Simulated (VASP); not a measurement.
# Pb (Im-3m) in VASP: settings compared, part 2 of 2

VASP 6.6.1. Earlier steps stand in the parts before.

### Step 4. Relaxation of cell and atoms, PBE

This run uses another cell than the first one, of 28.56 Å³/atom, 0.895 times its volume.

INCAR

```
SYSTEM = Pb
PREC     = Accurate       ! precision mode
ENCUT    = 600            ! plane-wave cutoff, eV
EDIFF    = 1E-6           ! SCF threshold, eV
ISMEAR   = -1             ! smearing method
SIGMA    = 0.05           ! smearing width, eV
LREAL    = .False.        ! projectors in reciprocal space
LASPH    = .True.         ! aspherical terms in the spheres
NELM     = 100            ! most SCF steps
ALGO     = Normal         ! electronic algorithm
ISIF     = 3              ! what is computed and relaxed
LWAVE    = .False.        ! write WAVECAR
LCHARG   = .False.        ! write CHGCAR
GGA      = PE             ! functional
IBRION   = 2              ! ionic algorithm
NSW      = 100            ! ionic steps
EDIFFG   = -0.005         ! ionic threshold
```

KPOINTS

```
Automatic mesh
0
Gamma
  13 13 13
  0 0 0
```

POSCAR

```
Pb
1.0
   -1.9256806067      1.9256806067      1.9256806067
    1.9256806067     -1.9256806067      1.9256806067
    1.9256806067      1.9256806067     -1.9256806067
Pb
1
Direct
    0.0000000000      0.0000000000      0.0000000000
```

Potentials or basis: VASP PAW PBE potentials, release 64 (Pb_d).

The run is started by

```sh
cat potpaw_PBE.64/Pb_d/POTCAR > POTCAR
mpirun -np 1 vasp_std > vasp.out
```

OUTCAR:

```text
SYSTEM = Pb
   PREC = Accurate
   ENCUT = 600
   EDIFF = 1E-6
   ISMEAR = -1
   LREAL = .False.
   LASPH = .True.
   NELM = 100
   ISIF = 3
   GGA = PE
   IBRION = 2
   NSW = 100
   EDIFFG = -0.005

 ion  position               nearest neighbor table
   1  0.000  0.000  0.000-

  LATTYP: Found a body centered cubic cell.
 ALAT       =     3.8513612134

  Lattice vectors:

 A1 = (  -1.9256806067,   1.9256806067,   1.9256806067)
 A2 = (   1.9256806067,  -1.9256806067,   1.9256806067)
 A3 = (   1.9256806067,   1.9256806067,  -1.9256806067)

Analysis of symmetry for initial positions (statically):
=====================================================================
 Subroutine PRICEL returns:
 Original cell was already a primitive cell.

 Routine SETGRP: Setting up the symmetry group for a
 body centered cubic supercell.

 Subroutine GETGRP returns: Found 48 space group operations
 (whereof 48 operations were pure point group operations)
 out of a pool of 48 trial point group operations.

The static configuration has the point symmetry O_h .

Analysis of symmetry for dynamics (positions and initial velocities):
=====================================================================
 Subroutine PRICEL returns:
 Original cell was already a primitive cell.

 Routine SETGRP: Setting up the symmetry group for a
 body centered cubic supercell.

 Subroutine GETGRP returns: Found 48 space group operations
[... 142 lines left out ...]

 Free energy of the ion-electron system (eV)
  ---------------------------------------------------
  ext. energy  EPLUGINS =         0.00000000
  ---------------------------------------------------
  free energy    TOTEN  =        -3.47431836 eV

  energy without entropy =       -3.46995330  energy(sigma->0) =       -3.47213583

 E-fermi :   7.9922     XC(G=0): -10.4789

 val. band max:        7.9356062757   @ k =  -0.4615   0.4615   0.3846
 cond. band min:       8.0282518334   @ k =  -0.4615  -0.4615   0.2308
 fundamental gap:      0.0926455577
 Fermi energy:         7.9921769495

 k-point     1 :       0.0000    0.0000    0.0000
  band No.  band energies     occupation
      1      -9.2175      2.00000
      2      -9.2175      2.00000
      3      -9.2175      2.00000
      4      -8.9342      2.00000
      5      -8.9342      2.00000
      6      -4.2059      2.00000
      7      16.1716      0.00000
      8      16.1716      0.00000
      9      16.1716      0.00000
     10      19.1702      0.00000
     11      19.1702      0.00000
[... 461 lines left out ...]
--------------------------------------- Ionic step        5  -------------------------------------------

 number of electron      13.9999997 magnetization

 Free energy of the ion-electron system (eV)
  ---------------------------------------------------
  ext. energy  EPLUGINS =         0.00000000
  ---------------------------------------------------
  free energy    TOTEN  =        -3.52622774 eV

  energy without entropy =       -3.52137890  energy(sigma->0) =       -3.52380332

 E-fermi :   6.7560     XC(G=0):  -9.9516

 val. band max:        6.6771541720   @ k =   0.3077   0.2308  -0.0000
 cond. band min:       6.7697402513   @ k =  -0.4615   0.4615   0.3846
 fundamental gap:      0.0925860793
 Fermi energy:         6.7560344267

 k-point     1 :       0.0000    0.0000    0.0000
  band No.  band energies     occupation
      1     -10.3563      2.00000
      2     -10.3563      2.00000
      3     -10.3563      2.00000
      4     -10.1480      2.00000
      5     -10.1480      2.00000
      6      -4.6938      2.00000
      7      13.9461      0.00000
      8      13.9461      0.00000
      9      13.9461      0.00000
     10      17.7709      0.00000
     11      17.7709      0.00000
[... 350 lines left out ...]
  FREE ENERGIE OF THE ION-ELECTRON SYSTEM (eV)
  ---------------------------------------------------
  free  energy   TOTEN  =        -3.5262277444 eV

  energy  without entropy=       -3.5213788989  energy(sigma->0) =       -3.52380332

 reached required accuracy - stopping structural energy minimisation
```

OSZICAR:

```text
N       E                     dE             d eps       ncg     rms          rms(c)
DAV:   1     0.107376268803E+03    0.10738E+03   -0.80123E+03  1851   0.167E+03
DAV:   2     0.112699199662E+01   -0.10625E+03   -0.10434E+03  1878   0.347E+02
DAV:   3    -0.338343657359E+01   -0.45104E+01   -0.44819E+01  2213   0.816E+01
[... 40 lines left out ...]
DAV:   2    -0.352626999081E+01    0.31903E-03   -0.61563E-04  2121   0.546E-01    0.350E-02
DAV:   3    -0.352622520674E+01    0.44784E-04   -0.18160E-04  2338   0.282E-01    0.280E-03
DAV:   4    -0.352622623155E+01   -0.10248E-05   -0.21407E-06  1905   0.170E-02    0.160E-03
DAV:   5    -0.352622782124E+01   -0.15897E-05   -0.11751E-06  1929   0.991E-03    0.890E-04
DAV:   6    -0.352622774443E+01    0.76804E-07   -0.67648E-08   975   0.543E-03
   5 F= -.35262277E+01 E0= -.35238033E+01  d E =-.863269E-05
```

CONTCAR:

```text
Pb
   1.00000000000000
    -1.9973092711680627    1.9973092711680627    1.9973092711680627
     1.9973092711680627   -1.9973092711680627    1.9973092711680627
     1.9973092711680627    1.9973092711680627   -1.9973092711680627
  Pb
     1
Direct
     0.0000000000000000    0.0000000000000000    1.0000000000000000

  0.00000000E+00  0.00000000E+00  0.00000000E+00
```

It took 36 s on 1 thread of Intel Xeon 6975P-C (Granite Rapids), shared host; peak memory 0.18 GiB.

What came out:

| Property | Result |
| --- | --- |
| Free energy | -3.5262 eV |
| Relaxed volume | 31.87 Å³/atom |
| Relaxed cell | a = 3.459 Å, b = 3.459 Å, c = 3.459 Å, α = 109.47°, β = 109.47°, γ = 109.47° |
| Space group after relaxing (to 0.05 Å) | Im-3m (No. 229) |
| Energy gained by relaxing | 51.9 meV/atom |
| Ionic steps | 5 |
| Pressure after relaxing | 0.0 GPa |
| Band gap on the k mesh | zero (band 7 reaches 13.95 eV, above the bottom of band 8 at 4.93 eV) |

Step by step:
| step | energy change (eV) | largest force (eV/Å) | pressure (GPa) | volume (Å³) |
| --- | --- | --- | --- | --- |
| 1 | 0.0000 | 0.0000 | 5.59 | 28.56 |
| 2 | -0.0482 | 0.0000 | -1.15 | 32.89 |
| 3 | -0.0519 | 0.0000 | 0.03 | 31.85 |
| 4 | -0.0519 | 0.0000 | -0.05 | 31.92 |
| 5 | -0.0519 | 0.0000 | 0.00 | 31.87 |

Final structure:
```
Pb
1.0
    -1.99731    1.99731    1.99731
     1.99731   -1.99731    1.99731
     1.99731    1.99731   -1.99731
Pb
1
Cartesian
  1.9973 1.9973 -1.9973
```

Levels at points of the mesh, in eV from the Fermi level:
| k point | band 4 | band 5 | band 6 | band 7 | band 8 | band 9 | band 10 | band 11 |
| --- | --- | --- | --- | --- | --- | --- | --- | --- |
| (0.00, 0.00, 0.00) | -16.90 | -16.90 | -11.45 | 7.19 | 7.19 | 7.19 | 11.01 | 11.01 |

Caveat: spin-orbit coupling is left out, which moves the levels of the heavy elements.

### Step 5. Single point, PBE, non-collinear spin, zero start, spin-orbit coupling

INCAR

```
SYSTEM = Pb
PREC = Accurate
ENCUT = 520
EDIFF = 1E-6
ISMEAR = -1
SIGMA = 0.05
LREAL = .FALSE.
LASPH = .TRUE.
NELM = 150
ALGO = Normal
ISIF = 2
LWAVE = .FALSE.
LCHARG = .FALSE.
MAGMOM = 0 0 0
LORBIT = 11
LSORBIT = .TRUE.
GGA_COMPAT = .FALSE.
LORBMOM = .TRUE.
GGA = PE
NBANDS = 25
```

KPOINTS

```
Automatic mesh
0
G
  13 13 13
  0 0 0
```

POSCAR

```
Pb
1.0
   -1.9979355458      1.9979355458      1.9979355458
    1.9979355458     -1.9979355458      1.9979355458
    1.9979355458      1.9979355458     -1.9979355458
Pb
1
Direct
    0.0000000000      0.0000000000      0.0000000000
```

Potentials or basis: VASP PAW PBE potentials, release 64 (Pb_d).

The run is started by

```sh
cat potpaw_PBE.64/Pb_d/POTCAR > POTCAR
mpirun -np 1 vasp_ncl > vasp.out
```

OUTCAR:

```text
SYSTEM = Pb
   PREC = Accurate
   ENCUT = 520
   EDIFF = 1E-6
   ISMEAR = -1
   LREAL = .FALSE.
   LASPH = .TRUE.
   NELM = 150
   ISIF = 2
   LORBIT = 11
   LSORBIT = .TRUE.
   GGA = PE

 ion  position               nearest neighbor table
   1  0.000  0.000  0.000-

  LATTYP: Found a body centered cubic cell.
 ALAT       =     3.9958710916

  Lattice vectors:

 A1 = (  -1.9979355458,   1.9979355458,   1.9979355458)
 A2 = (   1.9979355458,  -1.9979355458,   1.9979355458)
 A3 = (   1.9979355458,   1.9979355458,  -1.9979355458)

Analysis of symmetry for initial positions (statically):
=====================================================================
 Subroutine PRICEL returns:
 Original cell was already a primitive cell.

 Routine SETGRP: Setting up the symmetry group for a
 body centered cubic supercell.

 Subroutine GETGRP returns: Found 48 space group operations
 (whereof 48 operations were pure point group operations)
 out of a pool of 48 trial point group operations.

The static configuration has the point symmetry O_h .

Analysis of symmetry for dynamics (positions and initial velocities):
=====================================================================
 Subroutine PRICEL returns:
 Original cell was already a primitive cell.

 Routine SETGRP: Setting up the symmetry group for a
[... 878 lines left out ...]

  energy  without entropy=       -4.0743104950  energy(sigma->0) =       -4.07672838

 orbital moment (x)

 # of ion     p       d       tot
 ----------------------------------------
  1         0.000   0.000   0.000
 ----------------------------------------
            0.000   0.000   0.000

 orbital moment (y)

 # of ion     p       d       tot
 ----------------------------------------
  1        -0.000  -0.000  -0.000
 ----------------------------------------
           -0.000  -0.000  -0.000

 orbital moment (z)

 # of ion     p       d       tot
 ----------------------------------------
  1         0.000   0.000   0.000
 ----------------------------------------
            0.000   0.000   0.000

 Spin-Orbit-Coupling matrix elements

 Ion:    1  E_soc:     -1.1595858
 l=   1
     0.0000000    -0.1258096    -0.1258096
    -0.1258096     0.0000000    -0.1258096
    -0.1258096    -0.1258096     0.0000000
 l=   2
     0.0000000    -0.0134741     0.0000000    -0.0134741    -0.0539805
    -0.0134741     0.0000000    -0.0404854    -0.0134741    -0.0134951
     0.0000000    -0.0404854     0.0000000    -0.0404854     0.0000000
    -0.0134741    -0.0134741    -0.0404854     0.0000000    -0.0134951
    -0.0539805    -0.0134951     0.0000000    -0.0134951     0.0000000
 l=   3
     0.0000000     0.0000000     0.0000000     0.0000000     0.0000000     0.0000000     0.0000000
     0.0000000     0.0000000     0.0000000     0.0000000     0.0000000     0.0000000     0.0000000
     0.0000000     0.0000000     0.0000000     0.0000000     0.0000000     0.0000000     0.0000000
     0.0000000     0.0000000     0.0000000     0.0000000     0.0000000     0.0000000     0.0000000
     0.0000000     0.0000000     0.0000000     0.0000000     0.0000000     0.0000000     0.0000000
     0.0000000     0.0000000     0.0000000     0.0000000     0.0000000     0.0000000     0.0000000
     0.0000000     0.0000000     0.0000000     0.0000000     0.0000000     0.0000000     0.0000000

 total charge

# of ion       s       p       d       tot
------------------------------------------
    1        1.395   0.744   9.809  11.947

 magnetization (x)

# of ion       s       p       d       tot
------------------------------------------
    1       -0.000   0.000   0.000  -0.000

 magnetization (y)

# of ion       s       p       d       tot
------------------------------------------
    1        0.000   0.000   0.000   0.000

 magnetization (z)

# of ion       s       p       d       tot
------------------------------------------
    1       -0.000   0.000   0.000   0.000
```

OSZICAR:

```text
N       E                     dE             d eps       ncg     rms          rms(c)
DAV:   1     0.150851075595E+03    0.15085E+03   -0.66482E+03  4200   0.132E+03
DAV:   2     0.774394069271E+01   -0.14311E+03   -0.13774E+03  4288   0.365E+02
DAV:   3    -0.366261589243E+01   -0.11407E+02   -0.11291E+02  5173   0.124E+02
DAV:   4    -0.406498718348E+01   -0.40237E+00   -0.40205E+00  5179   0.250E+01
DAV:   5    -0.408639030358E+01   -0.21403E-01   -0.21402E-01  6361   0.524E+00    0.466E-01
DAV:   6    -0.408087705385E+01    0.55132E-02   -0.90755E-03  5588   0.161E+00    0.223E-01
DAV:   7    -0.407926099467E+01    0.16161E-02   -0.28852E-03  5903   0.842E-01    0.191E-01
DAV:   8    -0.407917905489E+01    0.81940E-04   -0.11352E-04  5643   0.121E-01    0.333E-02
DAV:   9    -0.407915046451E+01    0.28590E-04   -0.73936E-05  5099   0.146E-01    0.387E-03
DAV:  10    -0.407914738383E+01    0.30807E-05   -0.87721E-07  4187   0.155E-02    0.174E-03
DAV:  11    -0.407914636279E+01    0.10210E-05   -0.22577E-07  3061   0.585E-03    0.244E-04
DAV:  12    -0.407914626647E+01    0.96323E-07   -0.40281E-08  2861   0.339E-03
   1 F= -.40791463E+01 E0= -.40767284E+01  d E =-.483577E-02  mag=     0.0000    -0.0000     0.0000
```

Wall time 55 s (1 thread of Intel Xeon 6975P-C (Granite Rapids), shared host); peak memory 0.29 GiB.

What came out:

| Property | Result |
| --- | --- |
| Free energy | -4.0791 eV |
| Pressure | 0.2 GPa |
| Net moment | 0.00 μB per cell |
| Valence electrons inside the program's atomic spheres | Pb 11.95 |

Moments on the atoms (μB; x, y, z):
```
Pb  0.00 0.00 0.00
```

### Step 6. Overview

```csv
task,level,potentials or basis,spin,cell,cutoff (eV),gap on the mesh (eV),pressure (GPa)
single point,PBE,"VASP PAW PBE potentials, release 64 (Pb_d)",off,"a = 3.461 Å, angles 109.5°, 1 atom",520,none,-0.1
single point,LDA,"VASP PAW LDA potentials, release 64 (Pb_d)",off,"a = 3.461 Å, angles 109.5°, 1 atom",520,none,-4.0
relaxation of cell and atoms,PBE,"VASP PAW PBE potentials, release 64 (Pb_d)",off,"relaxed from a = 3.335 Å, angles 109.5°, 1 atom",600,none,0.0
single point,PBE,"VASP PAW PBE potentials, release 64 (Pb_d)","non-collinear, zero start, SOC","a = 3.461 Å, angles 109.5°, 1 atom",520,-,0.2
```

Alike in all rows: k mesh 13 × 13 × 13; smearing fermi-dirac 0.05 eV.

Caveats: spin-orbit coupling is left out, which moves the levels of the heavy elements (some runs).

Absolute energies hang on the potentials; compare differences alone.
